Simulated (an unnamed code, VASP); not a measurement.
Two plane-wave programs on Ba2ScInC6N6

```
Ba Sc In C N
1.0
     0.00000    5.29100    5.29100
     5.29100    0.00000    5.29100
     5.29100    5.29100    0.00000
Ba Sc In C N
2 1 1 6 6
Direct
  0.25000 0.25000 0.25000
  0.75000 0.75000 0.75000
  0.50000 0.50000 0.50000
  0.00000 0.00000 0.00000
  0.81091 0.18909 0.18909
  0.18909 0.81091 0.18909
  0.18909 0.18909 0.81091
  0.18909 0.81091 0.81091
  0.81091 0.18909 0.81091
  0.81091 0.81091 0.18909
  0.70034 0.29966 0.29966
  0.29966 0.70034 0.29966
  0.29966 0.29966 0.70034
  0.29966 0.70034 0.70034
  0.70034 0.29966 0.70034
  0.70034 0.70034 0.29966
```

Alike in both runs: task single point; functional PBE; k mesh 4 × 4 × 4; occupations gaussian, width 0.1 eV; collinear spin.

```csv
,VASP,unnamed code
version,VASP 6.6.1,unnamed code
potentials or method,"VASP PAW PBE potentials, release 64 (Ba_sv, Sc_sv, In_d, C, N)","scalar-relativistic, plane waves, PAW"
plane-wave cutoff (eV),520,420
valence electrons in the cell,98,98
```

The unnamed code gave:

```
gap on the k mesh at the Fermi level (eV) : none
pressure (GPa)                            : 15.9
rms of the force components (eV/Å)        : 1.236
net moment per atom (μB)                  : 0.00
```

Problem. Which values does VASP return?

Solution. gap on the k mesh at the Fermi level (eV): none; pressure (GPa): 16.4; rms of the force components (eV/Å): 1.241; net moment per atom (μB): 0.00.

Atom by atom the forces differ by 0.184 eV/Å (rms over components). A gap of «none» marks a metal or a gap that the smearing closes. With one functional, cell and mesh, what is left measures potentials, basis and numerics. The unnamed code's warnings: seeded moment not kept.

Neither program's run includes spin-orbit coupling. Noted on VASP's run: the standard files for N, O and F lose accuracy on very short bonds.

How long it took:

|  | VASP | unnamed code |
| --- | --- | --- |
| wall time | not given | 31 s |
| run on | 1 core | 1 thread |
| processor | Intel Xeon Platinum 8259CL (Skylake/Cascade Lake) | Intel Xeon at 2.8 GHz (Skylake/Cascade Lake) |
| launch command | `mpirun -np 1 vasp_std > vasp.out` | `dft run input.yaml --threads 1 --pin off --max-ram 2560MiB --backend cpu --events-out ev --progress --plain --runs-dir out` |

Each run was timed once on a shared host, so it is rough. A run may also have computed things that aren't shown. The unnamed code was a development build. These times show the scale of the cost.
